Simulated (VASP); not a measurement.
Here is a VASP 6.6.1 calculation.

POSCAR

```
P
1.0
    4.6274949203     -0.0231374746      0.0000000000
   -0.0164593202      3.2918640400      0.0000000000
    0.0000000000      0.0000000000     27.8195791164
P
4
Direct
    0.0912423367     -0.0018576555      0.3789353132
    0.4087576633      0.5018576555      0.3789353132
    0.5912423367      0.4981423445      0.3040369173
    0.9087576633      0.0018576555      0.3040369173
```

Contents of INCAR.step1:

```
SYSTEM = P
  PREC = Accurate
  ENCUT = 520
  ISMEAR = 0
  SIGMA = 0.01
  LREAL = .False.
  LASPH = .True.
  NELM = 80
  LDIPOL = .True.
  IDIPOL = 3
  DIPOL = 0.5 0.5 0.341
  NBANDS = 18
  GGA = PE
  ALGO = Normal
  EDIFF = 1E-4
  LWAVE = .True.
  LCHARG = .False.
```

The input INCAR.step2:

```
SYSTEM = P
  PREC = Accurate
  ENCUT = 520
  EDIFF = 1E-6
  ISMEAR = 0
  SIGMA = 0.01
  LREAL = .False.
  LASPH = .True.
  NELM = 80
  ALGO = Normal
  ISIF = 2
  LWAVE = .False.
  LCHARG = .True.
  LDIPOL = .True.
  IDIPOL = 3
  DIPOL = 0.5 0.5 0.341
  METAGGA = R2SCAN
  LMIXTAU = .True.
  LELF = .True.
  LVHAR = .True.
  LVACPOTAV = .True.
  NBANDS = 18
  ISTART = 1
```

KPOINTS

```
regular mesh
0
Gamma
  6 8 1
  0 0 0
```

Potentials or basis: VASP PAW PBE potentials, release 64 (P).

Run with:

```console
$ cat potpaw_PBE.64/P/POTCAR > POTCAR
$ cp INCAR.step1 INCAR
$ mpirun -np 1 vasp_std > vasp.out
$ cp INCAR.step2 INCAR
$ mpirun -np 1 vasp_std > vasp.out
```

(1) Estimate the ionisation potential of the upper face.

(2) Predict the largest force.

Results:

(1) 5.22 eV.

(2) 0.098 eV/Å.

Caveat: the cell differs from its parent crystal (shear xy strain -1.0%); the PAW data sets were made with another functional, which shifts forces and pressure a little.

Timing: the r2SCAN single point behind this (4 atoms in its input) needed 7.9 min of wall time on one MPI rank of AMD EPYC 9R45 (Zen 5). The host was shared with other jobs.
